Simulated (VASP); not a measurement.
# Mg2CdS3 (R3m) in VASP: single point with PBE

Aim: the single point of Mg2CdS3 with PBE.

Program: VASP 6.6.1. These are calculated values, not measurements. Logs are shortened: lines on timing, memory, paths and dates and some standing lists are left out, and cuts for length are marked.

### Step 1. The cell of the first run

Symmetry: R3m, No. 160, trigonal system. The conventional cell has a = 3.851 Å, b = 3.851 Å, c = 28.934 Å, α = 90.00°, β = 90.00°, γ = 120.00°. Mg (site symmetry 3m) has 6 S at 2.55 to 2.80 Å within 3.4 Å. Mg (site symmetry 3m) has 6 S at 2.49 to 2.83 Å within 3.3 Å. Within 3.2 Å of Cd (site symmetry 3m) lie 4 S at 2.43 to 2.62 Å. Within 3.4 Å of S (site symmetry 3m) lie 6 Mg at 2.55 to 2.83 Å. Within 3.5 Å of S (site symmetry 3m) lie 3 Cd at 2.62 Å and 3 Mg at 2.80 Å. Within 3.2 Å of S (site symmetry 3m) lie 1 Cd at 2.43 Å and 3 Mg at 2.49 Å.

### Step 2. Single point, PBE

Input file INCAR:

```
SYSTEM = Mg2CdS3
ALGO = Normal ; EDIFF = 1E-6
ENCUT = 600 ; GGA = PE
GGA_COMPAT = .False. ; ISIF = 2
ISMEAR = 0 ; LASPH = .True.
LCHARG = .True. ; LELF = .True.
LREAL = .False. ; LVHAR = .True.
LWAVE = .False. ; NBANDS = 26
NELM = 120 ; PREC = Accurate
SIGMA = 0.15
```

Input file KPOINTS:

```
k-points
0
Gamma
  4 4 4
  0 0 0
```

Input file POSCAR:

```
Mg2CdS3
1.0
    1.9254321537      1.1116487722      9.6446172215
   -1.9254321537      1.1116487722      9.6446172215
    0.0000000000     -2.2232975445      9.6446172215
Mg Cd S
2 1 3
Direct
    0.8494050180      0.8494050180      0.8494050180
    0.6200165733      0.6200165733      0.6200165733
    0.0758806601      0.0758806601      0.0758806601
    0.2259601038      0.2259601038      0.2259601038
    0.4571856374      0.4571856374      0.4571856374
    0.9920506675      0.9920506675      0.9920506675
```

Potentials or basis: VASP PAW PBE potentials, release 64 (Mg, Cd, S).

Started as:

```bash
$ cat potpaw_PBE.64/Mg/POTCAR potpaw_PBE.64/Cd/POTCAR potpaw_PBE.64/S/POTCAR > POTCAR
$ mpirun -np 1 vasp_std > vasp.out
```

OUTCAR:

```text
SYSTEM = Mg2CdS3
   EDIFF = 1E-6
   ENCUT = 600
   GGA = PE
   ISIF = 2
   ISMEAR = 0
   LASPH = .True.
   LREAL = .False.
   NELM = 120
   PREC = Accurate

 ion  position               nearest neighbor table
   1  0.849  0.849  0.849-   4 2.55   4 2.55   4 2.55   5 2.80   5 2.80   5 2.80
   2  0.620  0.620  0.620-   6 2.49   6 2.49   6 2.49   4 2.83   4 2.83   4 2.83
   3  0.076  0.076  0.076-   6 2.43   5 2.62   5 2.62   5 2.62
   4  0.226  0.226  0.226-   1 2.55   1 2.55   1 2.55   2 2.83   2 2.83   2 2.83
   5  0.457  0.457  0.457-   3 2.62   3 2.62   3 2.62   1 2.80   1 2.80   1 2.80
   6  0.992  0.992  0.992-   3 2.43   2 2.49   2 2.49   2 2.49

  LATTYP: Found a trigonal (rhomboedric) cell.
 ALAT       =     9.8975599680
 COS(alpha) =     0.9243114558

  Lattice vectors:

 A1 = (   1.9254321537,   1.1116487722,   9.6446172215)
 A2 = (  -1.9254321537,   1.1116487722,   9.6446172215)
 A3 = (   0.0000000000,  -2.2232975445,   9.6446172215)

Analysis of symmetry for initial positions (statically):
=====================================================================
 Subroutine PRICEL returns:
 Original cell was already a primitive cell.

 Routine SETGRP: Setting up the symmetry group for a
 trigonal (rhombohedral) supercell.

 Subroutine GETGRP returns: Found  6 space group operations
 (whereof  6 operations were pure point group operations)
 out of a pool of 12 trial point group operations.

The static configuration has the point symmetry C_3v.

Analysis of symmetry for dynamics (positions and initial velocities):
=====================================================================
 Subroutine PRICEL returns:
 Original cell was already a primitive cell.

 Routine SETGRP: Setting up the symmetry group for a
 trigonal (rhombohedral) supercell.

 Subroutine GETGRP returns: Found  6 space group operations
 (whereof  6 operations were pure point group operations)
 out of a pool of 12 trial point group operations.

The dynamic configuration has the point symmetry C_3v.

 Subroutine INISYM returns: Found  6 space group operations
 (whereof  6 operations are pure point group operations),
 and found     1 'primitive' translations

----------------------------------------------------------------------------------------

                                     Primitive cell

  volume of cell :     123.8603
[... 85 lines left out ...]
   EDIFF  = 0.1E-05   stopping-criterion for ELM
   LREAL  =      F    real-space projection
   EDIFFG = 0.1E-04   stopping-criterion for IOM
   NSW    =      0    number of steps for IOM
   IBRION =     -1    ionic relax: 0-MD 1-quasi-New 2-CG
   NFREE  =      0    steps in history (QN), initial steepest desc. (CG)
   ISIF   =      2    stress and relaxation
   ISYM   =      2    0-nonsym 1-usesym 2-fastsym
   POTIM  = 0.5000    time-step for ionic-motion
   TEBEG  =    0.0;   TEEND  =   0.0 temperature during run
   PSTRESS=    0.0 pullay stress
   NELECT =      34.0000    total number of electrons
   NUPDOWN=      -1.0000    fix difference up-down
   EMIN   =  10.00;   EMAX   =-10.00  energy-range for DOS
   EFERMI =   0.00;   METHOD = LEGACY
   ISMEAR =     0;   SIGMA  =   0.15  broadening in eV -4-tet -1-fermi 0-gaus
   EFERMI_NEDOS =   21; number of points for ismear=-14 and -15
   IALGO  =     38    algorithm
   IMIX   =      4    mixing-type and parameters
     AMIX     =   0.40;   BMIX     =  1.00
     AMIX_MAG =   1.60;   BMIX_MAG =  1.00
  volume/ion in A,a.u.               =      20.64       139.31
  Fermi-wavevector in a.u.,A,eV,Ry     =   1.063956  2.010586 15.401835  1.132003
  Thomas-Fermi vector in A             =   2.199459
   LORBIT       =      0    0 simple, 1 ext, 2 COOP (PROOUT), +10 PAW based schemes
   GGA     = PE    functional components
   LHFCALC =     F    Hartree Fock is set to
   AEXX    =    0.0000 exact exchange contribution
   IVDW    =     0    specifies the selected vdW correction
   LEPSILON=     F    determine dielectric tensor
   LRPA    =     F    only Hartree local field effects (RPA)
 non-spin polarized calculation
 Gauss-broadening in eV      SIGMA  =   0.15
  energy-cutoff  :      600.00
  volume of cell :      123.86
 maximum number of plane-waves:      4173
   NGX = 39   NGY = 39   NGZ = 39

 number of electron      34.0000003 magnetization

 Free energy of the ion-electron system (eV)
  ---------------------------------------------------
  ext. energy  EPLUGINS =         0.00000000
  ---------------------------------------------------
  free energy    TOTEN  =       -22.60078992 eV

  energy without entropy =      -22.60078992  energy(sigma->0) =      -22.60078992

 E-fermi :   3.2832     XC(G=0):  -9.3766

 val. band max:        2.5663931083   @ k =   0.0000   0.0000   0.0000
 cond. band min:       4.3664220341   @ k =   0.0000   0.0000   0.0000
 fundamental gap:      1.8000289258
 Fermi energy:         3.2832416824

 k-point     1 :       0.0000    0.0000    0.0000
  band No.  band energies     occupation
      1     -10.0092      2.00000
      2      -9.2965      2.00000
      3      -8.7856      2.00000
      4      -5.2400      2.00000
      5      -5.2400      2.00000
      6      -5.2321      2.00000
[... 366 lines left out ...]
     25       9.8869      0.00000
     26      10.7646      0.00000

------------------------ aborting loop because EDIFF is reached ----------------------------------------

  FORCE on cell =-STRESS in cart. coord.  units (eV):
  Direction    XX          YY          ZZ          XY          YZ          ZX
  --------------------------------------------------------------------------------------
  -------------------------------------------------------------------------------------
  Total       -0.0517650     -0.0517650      0.0388596      0.0000000     -0.0000000      0.0000000
  in kB       -0.6695995     -0.6695995      0.5026631      0.0000000     -0.0000000      0.0000000
  external PRESSURE =      -0.2788453 kB  Pullay stress =       0.0000000 kB

 VOLUME and BASIS-vectors are now :
 -----------------------------------------------------------------------------
  energy-cutoff  :      600.00
  volume of cell :      123.86
      direct lattice vectors                 reciprocal lattice vectors
     1.925432154  1.111648772  9.644617222     0.259681962  0.149927451  0.034561593
    -1.925432154  1.111648772  9.644617222    -0.259681962  0.149927451  0.034561593
     0.000000000 -2.223297544  9.644617222     0.000000000 -0.299854902  0.034561593

 POSITION                                       TOTAL-FORCE (eV/Angst)
 -----------------------------------------------------------------------------------
      0.00000     -0.00000     24.57656         0.000000      0.000000     -0.001458
      0.00000     -0.00000     17.93947         0.000000     -0.000000      0.004177
      0.00000     -0.00000      2.19552         0.000000     -0.000000      0.001482
      0.00000     -0.00000      6.53790         0.000000     -0.000000      0.002109
      0.00000     -0.00000     13.22814         0.000000     -0.000000      0.057742
      0.00000     -0.00000     28.70385         0.000000      0.000000     -0.064053
 -----------------------------------------------------------------------------------
    total drift:                               -0.000000     -0.000000      0.000396

  FREE ENERGIE OF THE ION-ELECTRON SYSTEM (eV)
  ---------------------------------------------------
  free  energy   TOTEN  =       -22.6007899212 eV

  energy  without entropy=      -22.6007899212  energy(sigma->0) =      -22.60078992
```

OSZICAR:

```text
N       E                     dE             d eps       ncg     rms          rms(c)
DAV:   1     0.187023321498E+03    0.18702E+03   -0.15675E+04   676   0.126E+03
DAV:   2    -0.106746183826E+02   -0.19770E+03   -0.18715E+03   800   0.252E+02
DAV:   3    -0.242594484753E+02   -0.13585E+02   -0.13501E+02   828   0.642E+01
DAV:   4    -0.244239973798E+02   -0.16455E+00   -0.16438E+00   862   0.763E+00
DAV:   5    -0.244268848107E+02   -0.28874E-02   -0.28863E-02   872   0.101E+00    0.951E+00
DAV:   6    -0.227372090154E+02    0.16897E+01   -0.26709E+00   872   0.153E+01    0.784E+00
DAV:   7    -0.226111288711E+02    0.12608E+00   -0.12479E+00   880   0.593E+00    0.440E+00
DAV:   8    -0.226052473581E+02    0.58815E-02   -0.15722E-01   840   0.358E+00    0.910E-01
DAV:   9    -0.226011843306E+02    0.40630E-02   -0.30732E-02   880   0.194E+00    0.345E-01
DAV:  10    -0.226007347197E+02    0.44961E-03   -0.37863E-03   840   0.477E-01    0.133E-01
DAV:  11    -0.226007670485E+02   -0.32329E-04   -0.38423E-04   904   0.117E-01    0.508E-02
DAV:  12    -0.226007793866E+02   -0.12338E-04   -0.38002E-05   936   0.479E-02    0.247E-02
DAV:  13    -0.226007892481E+02   -0.98615E-05   -0.37415E-05   856   0.409E-02    0.143E-02
DAV:  14    -0.226007899212E+02   -0.67311E-06   -0.72563E-06   800   0.133E-02
   1 F= -.22600790E+02 E0= -.22600790E+02  d E =-.498439E-12
```

stdout:

```text
POSCAR found type information on POSCAR MgCdS
 POSCAR found :  3 types and       6 ions
 scaLAPACK will be used
 LDA part: xc-table for (Slater+PW92), standard interpolation
 POSCAR, INCAR and KPOINTS ok, starting setup
 FFT: planning ... GRIDC
 FFT: planning ... GRID_SOFT
 FFT: planning ... GRID
 WAVECAR not read
 entering main loop
```

Wall time 7.2 min (1 thread of Intel Xeon 8481C, shared host); peak memory 0.93 GiB.

Results:

```
Free energy            : -22.6008 eV
Pressure               : 0.0 GPa
Largest force          : 0.064 eV/Å
Band gap on the k mesh : 1.80 eV
```

Forces in eV/Å, atoms in the order of the input:
```
Mg   0.000  0.000 -0.001
Mg   0.000  0.000  0.004
Cd   0.000  0.000  0.001
S    0.000  0.000  0.002
S    0.000  0.000  0.058
S    0.000  0.000 -0.064
```

Stress tensor (GPa, compression positive):
```
-0.07  0.00  0.00
 0.00 -0.07  0.00
 0.00  0.00  0.05
```

Levels at points of the mesh, in eV from the valence-band top:
| k point | band 14 | band 15 | band 16 | band 17 | band 18 | band 19 | band 20 | band 21 |
| --- | --- | --- | --- | --- | --- | --- | --- | --- |
| (0.00, 0.00, 0.00) | -0.55 | -0.22 | 0.00 | 0.00 | 1.80 | 4.02 | 5.07 | 6.05 |
| (0.50, 0.00, 0.00) | -1.43 | -1.34 | -1.18 | -0.40 | 2.23 | 4.00 | 4.15 | 5.08 |
| (0.50, 0.50, 0.00) | -1.80 | -1.09 | -0.88 | -0.56 | 2.48 | 3.55 | 4.14 | 5.56 |
| (0.50, 0.50, 0.50) | -0.45 | -0.45 | -0.05 | -0.05 | 2.65 | 3.96 | 4.71 | 5.88 |

Caveat: the k points lie up to 0.47 Å⁻¹ apart.
